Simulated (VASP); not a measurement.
# SiSn7 in VASP: notebook, part 2 of 2

VASP 6.6.1.

### 3 Single point, PBE

This run uses another cell than the first one, of 27.41 Å³/atom.

Contents of INCAR:

```
ALGO = Normal
EDIFF = 1E-6
ENCUT = 500
GGA = PE
GGA_COMPAT = False
ISIF = 2
ISMEAR = 0
LASPH = True
LCHARG = True
LELF = True
LREAL = False
LVHAR = True
LWAVE = False
NBANDS = 61
NELM = 120
PREC = Accurate
SIGMA = 0.2
```

Contents of KPOINTS:

```
k-points
0
Gamma
  3 3 3
```

Contents of POSCAR:

```
SiSn7
1.0
    0.0000000000      4.7864267410      4.7864267410
    4.7864267410      0.0000000000      4.7864267410
    4.7864267410      4.7864267410      0.0000000000
Si Sn
1 7
Direct
    0.5000000000      0.5000000000      0.5000000000
    0.5005589337      0.9994410663      0.9994410663
    0.9994410663      0.5005589337      0.5005589337
    0.9994410663      0.5005589337      0.9994410663
    0.5005589337      0.9994410663      0.5005589337
    0.9994410663      0.9994410663      0.5005589337
    0.5005589337      0.5005589337      0.9994410663
    0.0000000000      0.0000000000      0.0000000000
```

Potentials or basis: VASP PAW PBE potentials, release 64 (Si, Sn_d).

The run is started by

```bash
> cat potpaw_PBE.64/Si/POTCAR potpaw_PBE.64/Sn_d/POTCAR > POTCAR
> mpirun -np 1 vasp_std > vasp.out
```

OUTCAR:

```text
EDIFF = 1E-6
   ENCUT = 500
   GGA = PE
   ISIF = 2
   ISMEAR = 0
   LASPH = True
   LREAL = False
   NELM = 120
   PREC = Accurate

 ion  position               nearest neighbor table
   1  0.500  0.500  0.500-   3 3.38   5 3.38   7 3.38   2 3.38   4 3.38   7 3.38   2 3.38   5 3.38
                             6 3.38   3 3.38   4 3.38   6 3.38
   2  0.501  0.999  0.999-   4 3.38   5 3.38   6 3.38   7 3.38   1 3.38   1 3.38   8 3.38   8 3.38
                             7 3.39   4 3.39   6 3.39   5 3.39
   3  0.999  0.501  0.501-   4 3.38   5 3.38   6 3.38   7 3.38   1 3.38   1 3.38   8 3.38   8 3.38
                             4 3.39   5 3.39   6 3.39   7 3.39
   4  0.999  0.501  0.999-   2 3.38   3 3.38   6 3.38   7 3.38   1 3.38   1 3.38   8 3.38   8 3.38
                             2 3.39   7 3.39   6 3.39   3 3.39
   5  0.501  0.999  0.501-   2 3.38   3 3.38   6 3.38   7 3.38   1 3.38   1 3.38   8 3.38   8 3.38
                             7 3.39   3 3.39   6 3.39   2 3.39
   6  0.999  0.999  0.501-   2 3.38   3 3.38   4 3.38   5 3.38   1 3.38   1 3.38   8 3.38   8 3.38
                             3 3.39   4 3.39   2 3.39   5 3.39
   7  0.501  0.501  0.999-   2 3.38   3 3.38   4 3.38   5 3.38   1 3.38   1 3.38   8 3.38   8 3.38
                             5 3.39   3 3.39   4 3.39   2 3.39
   8  0.000  0.000  0.000-   2 3.38   5 3.38   7 3.38   3 3.38   4 3.38   7 3.38   3 3.38   5 3.38
                             6 3.38   2 3.38   4 3.38   6 3.38

  LATTYP: Found a face centered cubic cell.
 ALAT       =     9.5728534820

  Lattice vectors:

 A1 = (   0.0000000000,   4.7864267410,   4.7864267410)
 A2 = (   4.7864267410,   0.0000000000,   4.7864267410)
 A3 = (   4.7864267410,   4.7864267410,   0.0000000000)

Analysis of symmetry for initial positions (statically):
=====================================================================
 Subroutine PRICEL returns:
[... 137 lines left out ...]
  Thomas-Fermi vector in A             =   2.401489
   LORBIT       =      0    0 simple, 1 ext, 2 COOP (PROOUT), +10 PAW based schemes
   GGA     = PE    functional components
   LHFCALC =     F    Hartree Fock is set to
   AEXX    =    0.0000 exact exchange contribution
   IVDW    =     0    specifies the selected vdW correction
   LEPSILON=     F    determine dielectric tensor
   LRPA    =     F    only Hartree local field effects (RPA)
 non-spin polarized calculation
 Gauss-broadening in eV      SIGMA  =   0.20
  energy-cutoff  :      500.00
  volume of cell :      219.31
 maximum number of plane-waves:      5601
 NGX is ok and might be reduce to    50
   NGX = 25   NGY = 25   NGZ = 25

 number of electron     101.9999934 magnetization

 Free energy of the ion-electron system (eV)
  ---------------------------------------------------
  ext. energy  EPLUGINS =         0.00000000
  ---------------------------------------------------
  free energy    TOTEN  =       -29.87707011 eV

  energy without entropy =      -29.67409584  energy(sigma->0) =      -29.77558297

 E-fermi :   7.5772     XC(G=0): -10.1251

 val. band max:        7.5166913531   @ k =  -0.3333   0.3333   0.0000
 cond. band min:       7.6322892655   @ k =   0.3333   0.0000   0.0000
 fundamental gap:      0.1155979125
 Fermi energy:         7.5771968581

 k-point     1 :       0.0000    0.0000    0.0000
  band No.  band energies     occupation
      1     -14.1537      2.00000
      2     -14.1537      2.00000
      3     -14.1537      2.00000
      4     -14.1197      2.00000
      5     -14.0932      2.00000
      6     -14.0932      2.00000
[... 245 lines left out ...]
     60      10.1505      0.00000
     61      10.3844      0.00000

------------------------ aborting loop because EDIFF is reached ----------------------------------------

  FORCE on cell =-STRESS in cart. coord.  units (eV):
  Direction    XX          YY          ZZ          XY          YZ          ZX
  --------------------------------------------------------------------------------------
  -------------------------------------------------------------------------------------
  Total       -0.5768435     -0.5768435     -0.5768435      0.0000000     -0.0000000      0.0000000
  in kB       -4.2140952     -4.2140952     -4.2140952      0.0000000     -0.0000000      0.0000000
  external PRESSURE =      -4.2140952 kB  Pullay stress =       0.0000000 kB

 VOLUME and BASIS-vectors are now :
 -----------------------------------------------------------------------------
  energy-cutoff  :      500.00
  volume of cell :      219.31
      direct lattice vectors                 reciprocal lattice vectors
     0.000000000  4.786426741  4.786426741    -0.104462061  0.104462061  0.104462061
     4.786426741  0.000000000  4.786426741     0.104462061 -0.104462061  0.104462061
     4.786426741  4.786426741  0.000000000     0.104462061  0.104462061 -0.104462061

 POSITION                                       TOTAL-FORCE (eV/Angst)
 -----------------------------------------------------------------------------------
      4.78643      4.78643      4.78643         0.000000      0.000000      0.000000
      9.56750      7.17964      7.17964         0.021151      0.000000      0.000000
      4.79178      7.17964      7.17964        -0.021151      0.000000      0.000000
      7.17964      9.56750      7.17964         0.000000      0.021151      0.000000
      7.17964      4.79178      7.17964         0.000000     -0.021151      0.000000
      7.17964      7.17964      9.56750         0.000000      0.000000      0.021151
      7.17964      7.17964      4.79178         0.000000      0.000000     -0.021151
      0.00000      0.00000      0.00000         0.000000      0.000000      0.000000
 -----------------------------------------------------------------------------------
    total drift:                               -0.000000     -0.000000     -0.000000

  FREE ENERGIE OF THE ION-ELECTRON SYSTEM (eV)
  ---------------------------------------------------
  free  energy   TOTEN  =       -29.8770701111 eV

  energy  without entropy=      -29.6740958364  energy(sigma->0) =      -29.77558297
```

OSZICAR:

```text
N       E                     dE             d eps       ncg     rms          rms(c)
DAV:   1     0.116821524487E+04    0.11682E+04   -0.47655E+04   514   0.245E+03
DAV:   2     0.166979830629E+03   -0.10012E+04   -0.98595E+03   488   0.688E+02
DAV:   3    -0.162705597513E+02   -0.18325E+03   -0.17772E+03   511   0.231E+02
DAV:   4    -0.295781321862E+02   -0.13308E+02   -0.12952E+02   576   0.626E+01
DAV:   5    -0.300030019204E+02   -0.42487E+00   -0.42375E+00   688   0.114E+01    0.358E+00
DAV:   6    -0.298958528120E+02    0.10715E+00   -0.45460E-01   603   0.483E+00    0.193E+00
DAV:   7    -0.298816934091E+02    0.14159E-01   -0.10978E-01   536   0.224E+00    0.961E-01
DAV:   8    -0.298772612126E+02    0.44322E-02   -0.18799E-02   547   0.151E+00    0.164E-01
DAV:   9    -0.298770556637E+02    0.20555E-03   -0.38341E-03   728   0.556E-01    0.816E-02
DAV:  10    -0.298770648132E+02   -0.91495E-05   -0.75845E-04   635   0.272E-01    0.321E-02
DAV:  11    -0.298770767425E+02   -0.11929E-04   -0.74626E-05   664   0.648E-02    0.141E-02
DAV:  12    -0.298770700459E+02    0.66966E-05   -0.19215E-05   568   0.413E-02    0.409E-03
DAV:  13    -0.298770701111E+02   -0.65209E-07   -0.61900E-07   304   0.648E-03
   1 F= -.29877070E+02 E0= -.29775583E+02  d E =-.202974E+00
```

Run time: 99 s. Hardware: 1 thread of Intel Xeon (Emerald Rapids), shared host; peak memory 0.34 GiB.

Results:

```yaml
Free_energy: -29.8771 eV
Pressure: -0.4 GPa
Largest_force: 0.021 eV/Å
Band_gap_on_the_k_mesh: zero (bands 51 and 52 overlap by 1.67 eV)
```

Forces in eV/Å, atoms in the order of the input:
```
Si   0.000  0.000  0.000
Sn   0.021  0.000  0.000
Sn  -0.021  0.000  0.000
Sn   0.000  0.021  0.000
Sn   0.000 -0.021  0.000
Sn   0.000  0.000  0.021
Sn   0.000  0.000 -0.021
Sn   0.000  0.000  0.000
```

Caveat: the k points lie up to 0.38 Å⁻¹ apart, too coarse for converged energies and pressures of a metal; spin-orbit coupling is left out, which moves the levels of the heavy elements.

### 4 Single point, PBE

This run uses another cell than the first one, of 27.31 Å³/atom.

Contents of INCAR:

```
SYSTEM = SiSn7
  ALGO = Normal
  EDIFF = 1E-6
  ENCUT = 500
  GGA = PE
  GGA_COMPAT = .False.
  ISIF = 2
  ISMEAR = 0
  LASPH = .True.
  LCHARG = .False.
  LREAL = .False.
  LWAVE = .False.
  NBANDS = 61
  NELM = 120
  PREC = Accurate
  SIGMA = 0.2
```

Contents of KPOINTS:

```
k-points
0
Gamma
  3 3 3
  0 0 0
```

Contents of POSCAR:

```
SiSn7
1.0
    0.0000000000      4.7800857053      4.7800857053
    4.7800857053      0.0000000000      4.7800857053
    4.7800857053      4.7800857053      0.0000000000
Si Sn
1 7
Direct
    0.5000000000      0.5000000000      0.5000000000
    0.0000000000      0.0000000000      0.0000000000
    0.0000000000      0.5000000000      0.0000000000
    0.5000000000      0.0000000000      0.0000000000
    0.0000000000      0.5000000000      0.5000000000
    0.5000000000      0.0000000000      0.5000000000
    0.0000000000      0.0000000000      0.5000000000
    0.5000000000      0.5000000000      0.0000000000
```

The run is started by

```bash
> cat potpaw_PBE.64/Si/POTCAR potpaw_PBE.64/Sn_d/POTCAR > POTCAR
> mpirun -np 1 vasp_std > vasp.out
```

Wall time 1.8 min (1 thread of Intel Xeon (Emerald Rapids), shared host); peak memory 0.34 GiB.

It converged, with:

```yaml
Free_energy: -29.8789 eV
Pressure: -0.2 GPa
Band_gap_on_the_k_mesh: zero (bands 51 and 52 overlap by 1.68 eV)
```

Levels at points of the mesh, in eV from the Fermi level:
| k point | band 47 | band 48 | band 49 | band 50 | band 51 | band 52 | band 53 | band 54 | band 55 | band 56 |
| --- | --- | --- | --- | --- | --- | --- | --- | --- | --- | --- |
| (0.00, 0.00, 0.00) | -4.55 | -3.58 | -3.58 | -3.58 | 1.73 | 1.73 | 1.73 | 2.11 | 2.11 | 2.11 |

Caveat: the k points lie up to 0.38 Å⁻¹ apart, too coarse for converged energies and pressures of a metal; spin-orbit coupling is left out, which moves the levels of the heavy elements.

### 5 The runs side by side

```tsv
cell	gap on the mesh (eV)	pressure (GPa)	largest force (eV/Å)
a = 8.016 Å, angles 60.0°, 8 atoms, atomic positions A	none	0.0	0.08
a = 6.769 Å, angles 60.0°, 8 atoms, atomic positions B	none	-0.4	0.02
a = 6.760 Å, angles 60.0°, 8 atoms, atomic positions C	none	-0.2	-
```

Alike in all rows: task single point; level PBE; potentials or basis VASP PAW PBE potentials, release 64 (Si, Sn_d); no spin polarisation; k mesh 3 × 3 × 3; cutoff (eV) 500; smearing gaussian 0.2 eV.

Caveats: some runs use coarse meshes; spin-orbit coupling is left out, which moves the levels of the heavy elements.

Total energies depend on the potentials used, so only differences within one code and one set of settings carry meaning.

The gap in the log of VASP goes by the Fermi energy; the results here count the filled bands.